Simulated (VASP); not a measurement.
Here is a VASP 6.6.1 calculation.

File POSCAR:

```
TiO
1.0
    3.0309987015      0.0000000000      0.0000000000
   -1.5154993507      2.6249218743      0.0000000000
    0.0000000000      0.0000000000      3.2377000000
Ti O
1 1
Direct
    0.6666666667      0.3333333333      0.0000000000
   -0.0428584184     -0.0857168368      0.5000000000
```

Contents of INCAR.step1:

```
SYSTEM = TiO
ALGO = Normal
EDIFF = 1E-5
ENCUT = 660
GGA = PE
GGA_COMPAT = .False.
ISMEAR = 0
LASPH = .True.
LCHARG = .False.
LREAL = .False.
LWAVE = .True.
NBANDS = 16
NELM = 120
PREC = Accurate
SIGMA = 0.03
```

File INCAR.step2:

```
SYSTEM = TiO
ALGO = Normal
EDIFF = 1E-6
ENCUT = 660
GGA_COMPAT = .False.
ISIF = 2
ISMEAR = 0
ISTART = 1
LASPH = .True.
LCHARG = .False.
LMIXTAU = .True.
LREAL = .False.
LWAVE = .False.
METAGGA = R2SCAN
NBANDS = 16
NELM = 120
PREC = Accurate
SIGMA = 0.03
```

The input KPOINTS:

```
k-points
0
Gamma
  12 12 10
  0 0 0
```

Potentials or basis: VASP PAW PBE potentials, release 64 (Ti_sv, O).

The run is started by

```console
$ cat potpaw_PBE.64/Ti_sv/POTCAR potpaw_PBE.64/O/POTCAR > POTCAR
$ cp INCAR.step1 INCAR
$ mpirun -np 1 vasp_std > vasp.out
$ cp INCAR.step2 INCAR
$ mpirun -np 1 vasp_std > vasp.out
```

(1) Estimate the band gap on the k mesh.

(2) Predict the largest force.

(3) Predict the pressure.

## Answers

(1) 0.17 eV (least direct gap 0.62 eV).

(2) 0.394 eV/Å.

(3) -36.9 GPa.

Caveat: the cell differs from its parent crystal (atom 2 (O) moved by (-0.225, +0.000) A along y and z); the stress differs along the axes, from -50 to -25 GPa; semilocal functionals underestimate gaps, and a narrow one can read as zero; the PAW data sets were made with another functional, which shifts forces and pressure a little.

Timing: the r2SCAN single point behind this (2 atoms in its input) took 10 min of wall time on one MPI rank of Intel Xeon 8259CL. The host was shared with other jobs.
